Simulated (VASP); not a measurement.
# C8N in VASP: single point with PBE+D3(BJ)

Aim: the single point of C8N with PBE+D3(BJ).

Everything below comes from runs of VASP 6.6.1. Logs are shortened: lines on timing, memory, paths and dates and some standing lists are left out, and cuts for length are marked.

## (1) The cell of the first run

The cell holds a slab with vacuum, 9 atoms: a = 4.931 Å, b = 4.931 Å, c = 15.500 Å, α = 90.00°, β = 90.00°, γ = 120.00°.

## (2) Single point, PBE+D3(BJ), collinear spin, ferromagnetic start

File INCAR:

```
SYSTEM = C8N
PREC = Accurate
ENCUT = 520
EDIFF = 1E-7
ISMEAR = 0
SIGMA = 0.1
LREAL = .FALSE.
LASPH = .TRUE.
NELM = 150
ALGO = Normal
ISIF = 2
LWAVE = .FALSE.
LCHARG = .FALSE.
ISPIN = 2
MAGMOM = 0 0 0 0 0 0 0 0 3
LORBIT = 11
LDIPOL = .TRUE.
IDIPOL = 3
DIPOL = 0.5 0.5 0.270
GGA = PE
IVDW = 12
NBANDS = 32
```

File KPOINTS:

```
Automatic mesh
0
G
  6 6 1
  0 0 0
```

File POSCAR:

```
C8N
1.0
    4.9313048824     -0.0000000001      0.0000000000
   -2.4656524412      4.2706353020      0.0000000000
    0.0000000000      0.0000000000     15.5000331944
C N
8 1
Direct
    0.3333333333      0.1666666667      0.2580650343
    0.3333333334      0.6666666667      0.2580650343
    0.8333333333      0.1666666667      0.2580650343
    0.8333333333      0.6666666667      0.2580650343
    0.1666666667      0.3333333333      0.2580650343
    0.1666666666      0.8333333333      0.2580650343
    0.6666666667      0.3333333333      0.2580650343
    0.6666666667      0.8333333333      0.2580650343
    0.4166666667      0.5000000000      0.3643820483
```

Potentials or basis: VASP PAW PBE potentials, release 64 (C, N).

The run is started by

```bash
> cat potpaw_PBE.64/C/POTCAR potpaw_PBE.64/N/POTCAR > POTCAR
> mpirun -np 1 vasp_std > vasp.out
```

OUTCAR:

```text
SYSTEM = C8N
   PREC = Accurate
   ENCUT = 520
   EDIFF = 1E-7
   ISMEAR = 0
   LREAL = .FALSE.
   LASPH = .TRUE.
   NELM = 150
   ISIF = 2
   ISPIN = 2
   LORBIT = 11
   GGA = PE
   IVDW = 12
 IVDW          = 12

 ion  position               nearest neighbor table
   1  0.333  0.167  0.258-   5 1.42   7 1.42   6 1.42
   2  0.333  0.667  0.258-   8 1.42   5 1.42   6 1.42
   3  0.833  0.167  0.258-   7 1.42   5 1.42   8 1.42
   4  0.833  0.667  0.258-   8 1.42   6 1.42   7 1.42
   5  0.167  0.333  0.258-   1 1.42   3 1.42   2 1.42
   6  0.167  0.833  0.258-   4 1.42   1 1.42   2 1.42
   7  0.667  0.333  0.258-   3 1.42   1 1.42   4 1.42
   8  0.667  0.833  0.258-   4 1.42   2 1.42   3 1.42
   9  0.417  0.500  0.364-

  LATTYP: Found a hexagonal cell.
 ALAT       =     4.9313048824
 C/A-ratio  =     3.1431910142

  Lattice vectors:

 A1 = (   4.9313048824,  -0.0000000001,   0.0000000000)
 A2 = (  -2.4656524412,   4.2706353020,   0.0000000000)
 A3 = (   0.0000000000,   0.0000000000,  15.5000331944)

Analysis of symmetry for initial positions (statically):
=====================================================================
 Subroutine PRICEL returns:
 Original cell was already a primitive cell.

 Routine SETGRP: Setting up the symmetry group for a
 hexagonal supercell.

 Subroutine GETGRP returns: Found  2 space group operations
 (whereof  1 operations were pure point group operations)
 out of a pool of 24 trial point group operations.

The static configuration has the point symmetry C_1 .
 The point group associated with its full space group is C_1h.

Analysis of symmetry for dynamics (positions and initial velocities):
=====================================================================
 Subroutine PRICEL returns:
 Original cell was already a primitive cell.

 Routine SETGRP: Setting up the symmetry group for a
 hexagonal supercell.

 Subroutine GETGRP returns: Found  2 space group operations
 (whereof  1 operations were pure point group operations)
 out of a pool of 24 trial point group operations.

The dynamic configuration has the point symmetry C_1 .
 The point group associated with its full space group is C_1h.

Analysis of structural, dynamic, and magnetic symmetry:
=====================================================================
 Subroutine PRICEL returns:
 Original cell was already a primitive cell.

 Routine SETGRP: Setting up the symmetry group for a
 hexagonal supercell.

 Subroutine GETGRP returns: Found  2 space group operations
 (whereof  1 operations were pure point group operations)
 out of a pool of 24 trial point group operations.

The overall configuration has the point symmetry C_1 .
 The point group associated with its full space group is C_1h.

 Subroutine INISYM returns: Found  2 space group operations
 (whereof  1 operations are pure point group operations),
 and found     1 'primitive' translations

----------------------------------------------------------------------------------------

                                     Primitive cell

  volume of cell :     326.4277

  direct lattice vectors                    reciprocal lattice vectors
     4.931304882 -0.000000000  0.000000000     0.202786083  0.117078599  0.000000000
    -2.465652441  4.270635302  0.000000000     0.000000000  0.234157199  0.000000000
     0.000000000  0.000000000 15.500033194     0.000000000  0.000000000  0.064515991

  length of vectors
     4.931304882  4.931304882 15.500033194     0.234157199  0.234157199  0.064515991

  position of ions in fractional coordinates (direct lattice)
     0.333333333  0.166666667  0.258065034
     0.333333333  0.666666667  0.258065034
     0.833333333  0.166666667  0.258065034
     0.833333333  0.666666667  0.258065034
     0.166666667  0.333333333  0.258065034
     0.166666667  0.833333333  0.258065034
     0.666666667  0.333333333  0.258065034
     0.666666667  0.833333333  0.258065034
     0.416666667  0.500000000  0.364382048

  ion indices of the primitive-cell ions
   primitive index   ion index
                 1           1
                 2           2
                 3           3
                 4           4
                 5           5
                 6           6
                 7           7
                 8           8
                 9           9

----------------------------------------------------------------------------------------

 KPOINTS: Automatic mesh

Automatic generation of k-mesh.
 Grid dimensions read from file:
 generate k-points for:    6    6    1

 Generating k-lattice:

  Cartesian coordinates                     Fractional coordinates (reciprocal lattice)
     0.033797680  0.019513100  0.000000000     0.166666667  0.000000000  0.000000000
     0.000000000  0.039026200  0.000000000     0.000000000  0.166666667  0.000000000
     0.000000000  0.000000000  0.064515991     0.000000000  0.000000000  1.000000000

  Length of vectors
     0.039026200  0.039026200  0.064515991

  Shift w.r.t. Gamma in fractional coordinates (k-lattice)
     0.000000000  0.000000000  0.000000000

 Subroutine IBZKPT returns following result:
 ===========================================

 Found     13 irreducible k-points:

 Following reciprocal coordinates:
            Coordinates               Weight
  0.000000  0.000000  0.000000      1.000000
  0.166667  0.000000  0.000000      4.000000
  0.000000  0.166667  0.000000      2.000000
  0.333333 -0.000000  0.000000      4.000000
  0.000000  0.333333  0.000000      2.000000
  0.500000 -0.000000  0.000000      2.000000
  0.000000  0.500000  0.000000      1.000000
  0.166667  0.166667  0.000000      4.000000
 -0.333333  0.166667  0.000000      2.000000
  0.333333  0.166667  0.000000      4.000000
 -0.166667  0.500000  0.000000      4.000000
  0.500000  0.333333  0.000000      4.000000
  0.333333  0.333333  0.000000      2.000000
   k-points           NKPTS =     13   k-points in BZ     NKDIM =     13   number of bands    NBANDS=     32
   number of dos      NEDOS =    301   number of ions     NIONS =      9
   total plane-waves  NPLWV = 192000
   dimension x,y,z NGX =    40 NGY =   40 NGZ =  120
   dimension x,y,z NGXF=    80 NGYF=   80 NGZF=  240
   ions per type =               8   1
   NGX,Y,Z   is equivalent  to a cutoff of  13.48, 13.48, 12.87 a.u.
   NGXF,Y,Z  is equivalent  to a cutoff of  26.97, 26.97, 25.74 a.u.
 SYSTEM =  C8N
   PREC   = accura    normal or accurate (medium, high low for compatibility)
   ISTART =      0    job   : 0-new  1-cont  2-samecut
   ICHARG =      2    charge: 1-file 2-atom 10-const
   ISPIN  =      2    spin polarized calculation?
   LNONCOLLINEAR =      F non collinear calculations
   LSORBIT =      F    spin-orbit coupling
   LASPH  =      T    aspherical Exc in radial PAW
   ENCUT  =  520.0 eV  38.22 Ry    6.18 a.u.   9.17  9.17 28.82*2*pi/ulx,y,z
   NELM   =    150;   NELMIN=  2; NELMDL= -5     # of ELM steps
   EDIFF  = 0.1E-06   stopping-criterion for ELM
   LREAL  =      F    real-space projection
   EDIFFG = 0.1E-05   stopping-criterion for IOM
   NSW    =      0    number of steps for IOM
   IBRION =     -1    ionic relax: 0-MD 1-quasi-New 2-CG
   NFREE  =      0    steps in history (QN), initial steepest desc. (CG)
   ISIF   =      2    stress and relaxation
   ISYM   =      2    0-nonsym 1-usesym 2-fastsym
   POTIM  = 0.5000    time-step for ionic-motion
   TEBEG  =    0.0;   TEEND  =   0.0 temperature during run
   PSTRESS=    0.0 pullay stress
   NELECT =      37.0000    total number of electrons
   NUPDOWN=      -1.0000    fix difference up-down
   EMIN   =  10.00;   EMAX   =-10.00  energy-range for DOS
   EFERMI =   0.00;   METHOD = LEGACY
   ISMEAR =     0;   SIGMA  =   0.10  broadening in eV -4-tet -1-fermi 0-gaus
   EFERMI_NEDOS =   21; number of points for ismear=-14 and -15
   IALGO  =     38    algorithm
   IMIX   =      4    mixing-type and parameters
     AMIX     =   0.40;   BMIX     =  1.00
     AMIX_MAG =   1.60;   BMIX_MAG =  1.00
  volume/ion in A,a.u.               =      36.27       244.76
  Fermi-wavevector in a.u.,A,eV,Ry     =   0.792282  1.497196  8.540522  0.627711
  Thomas-Fermi vector in A             =   1.897989
   LORBIT       =     11    0 simple, 1 ext, 2 COOP (PROOUT), +10 PAW based schemes
   GGA     = PE    functional components
   LHFCALC =     F    Hartree Fock is set to
   AEXX    =    0.0000 exact exchange contribution
   IVDW    =    12    specifies the selected vdW correction
   LEPSILON=     F    determine dielectric tensor
   LRPA    =     F    only Hartree local field effects (RPA)
 spin polarized calculation
 Gauss-broadening in eV      SIGMA  =   0.10
  energy-cutoff  :      520.00
  volume of cell :      326.43
 maximum number of plane-waves:      8828
 NGX is ok and might be reduce to    40

 dipolmoment           0.000000      0.000000     -0.035693 electrons x Angstroem

 number of electron      36.9999997 magnetization       1.0000201

 dipolmoment           0.000000      0.000000      0.198566 electrons x Angstroem

 Free energy of the ion-electron system (eV)
  ---------------------------------------------------
  ext. energy  EPLUGINS =         0.00000000
  ---------------------------------------------------
  free energy    TOTEN  =       -75.65645150 eV

  energy without entropy =      -75.65622256  energy(sigma->0) =      -75.65633703

 E-fermi :  -2.5053     XC(G=0):  -3.1944

 val. band max:       -2.6635973495   @ k =   0.0000   0.0000   0.0000
 cond. band min:      -2.3327556664   @ k =  -0.3333   0.1667   0.0000
 fundamental gap:      0.3308416831
 Fermi energy:        -2.5052731939

 spin component 1

 k-point     1 :       0.0000    0.0000    0.0000
  band No.  band energies     occupation
      1     -22.7137      1.00000
      2     -18.0859      1.00000
      3     -17.3625      1.00000
      4     -16.9467      1.00000
      5     -16.9147      1.00000
      6     -16.1289      1.00000
[... 418 lines left out ...]
     29       4.9799      0.00000
     30       5.2090      0.00000
 Fermi energy:        -2.5052731939

 spin component 2

 k-point     1 :       0.0000    0.0000    0.0000
  band No.  band energies     occupation
      1     -22.6547      1.00000
      2     -17.8162      1.00000
      3     -17.3371      1.00000
      4     -16.9654      1.00000
      5     -16.7243      1.00000
      6     -16.1010      1.00000
[... 418 lines left out ...]
     29       5.1442      0.00000
     30       5.2093      0.00000
 [bands above 30 left out]

------------------------ aborting loop because EDIFF is reached ----------------------------------------

 vacuum level on the upper side and lower side of the slab       (xc-potential included)         0.765        -0.893

 Edisp (eV)   -0.80489

 E8    (eV) :    -0.2477

  FORCE on cell =-STRESS in cart. coord.  units (eV):
  Direction    XX          YY          ZZ          XY          YZ          ZX
  --------------------------------------------------------------------------------------
  -------------------------------------------------------------------------------------
  Total       3.35001     1.99076    -0.01919    -0.00000     0.00000    -2.74452
  in kB      16.44255     9.77108    -0.09419    -0.00000     0.00000   -13.47072
  external pressure =        8.71 kB  Pullay stress =        0.00 kB

 VOLUME and BASIS-vectors are now :
 -----------------------------------------------------------------------------
  energy-cutoff  :      520.00
  volume of cell :      326.43
      direct lattice vectors                 reciprocal lattice vectors
     4.931304882 -0.000000000  0.000000000     0.202786083  0.117078599  0.000000000
    -2.465652441  4.270635302  0.000000000     0.000000000  0.234157199  0.000000000
     0.000000000  0.000000000 15.500033194     0.000000000  0.000000000  0.064515991

 POSITION                                       TOTAL-FORCE (eV/Angst)
 -----------------------------------------------------------------------------------
      1.23283      0.71177      4.00002         0.699201     -0.938062     -0.390801
      0.00000      2.84709      4.00002         0.264809      0.276328      0.907577
      3.69848      0.71177      4.00002        -0.747746     -0.496806     -0.183660
      2.46565      2.84709      4.00002         0.616677      0.089941     -0.344301
      0.00000      1.42355      4.00002         0.264809     -0.276328      0.907577
     -1.23283      3.55886      4.00002        -0.747746      0.496806     -0.183660
      2.46565      1.42355      4.00002         0.616677     -0.089941     -0.344301
      1.23283      3.55886      4.00002         0.699201      0.938062     -0.390801
      0.82188      2.13532      5.64793        -1.665882      0.000000      0.022371
 -----------------------------------------------------------------------------------
    total drift:                               -0.000065     -0.000000     -0.000214

  FREE ENERGIE OF THE ION-ELECTRON SYSTEM (eV)
  ---------------------------------------------------
  free  energy   TOTEN  =       -76.4613376638 eV

  energy  without entropy=      -76.4611087212  energy(sigma->0) =      -76.46122319

 vacuum level on the upper side and lower side of the slab         3.186         1.463

 total charge

# of ion       s       p       d       tot
------------------------------------------
    1        0.869   1.764   0.000   2.633
    2        0.870   1.758   0.000   2.628
    3        0.854   1.813   0.000   2.667
    4        0.866   1.773   0.000   2.639
    5        0.870   1.758   0.000   2.628
    6        0.854   1.813   0.000   2.667
    7        0.866   1.773   0.000   2.639
    8        0.869   1.764   0.000   2.633
    9        1.381   1.988   0.000   3.370
--------------------------------------------------
tot          8.300  16.204   0.000  24.504

 magnetization (x)

# of ion       s       p       d       tot
------------------------------------------
    1        0.003   0.014   0.000   0.017
    2       -0.000  -0.014   0.000  -0.014
    3       -0.001  -0.018   0.000  -0.019
    4        0.003   0.029   0.000   0.033
    5       -0.000  -0.014   0.000  -0.014
    6       -0.001  -0.018   0.000  -0.019
    7        0.003   0.029   0.000   0.033
    8        0.003   0.014   0.000   0.017
    9        0.015   0.670   0.000   0.685
--------------------------------------------------
tot          0.026   0.694   0.000   0.720
```

It took 8.7 min on 1 thread of Intel Xeon Platinum 8488C (Sapphire Rapids), shared host; peak memory 0.68 GiB.

Results:

- Free energy: -76.4613 eV
- Largest force: 1.666 eV/Å
- Band gap on the k mesh: 0.33 eV (least direct gap 0.34 eV)
- Net moment: 1.00 μB per cell
- Site moments: C +0.02, -0.01, -0.02, +0.03 (each value once); N +0.69 μB
- Valence electrons inside the program's atomic spheres: C 2.63, 2.67, 2.64 (each value once); N 3.37
- Dispersion energy per atom: -0.089 eV

Forces on the atoms (eV/Å):
```
C    0.699 -0.938 -0.391
C    0.265  0.276  0.908
C   -0.748 -0.497 -0.184
C    0.617  0.090 -0.344
C    0.265 -0.276  0.908
C   -0.748  0.497 -0.184
C    0.617 -0.090 -0.344
C    0.699  0.938 -0.391
N   -1.666  0.000  0.022
```
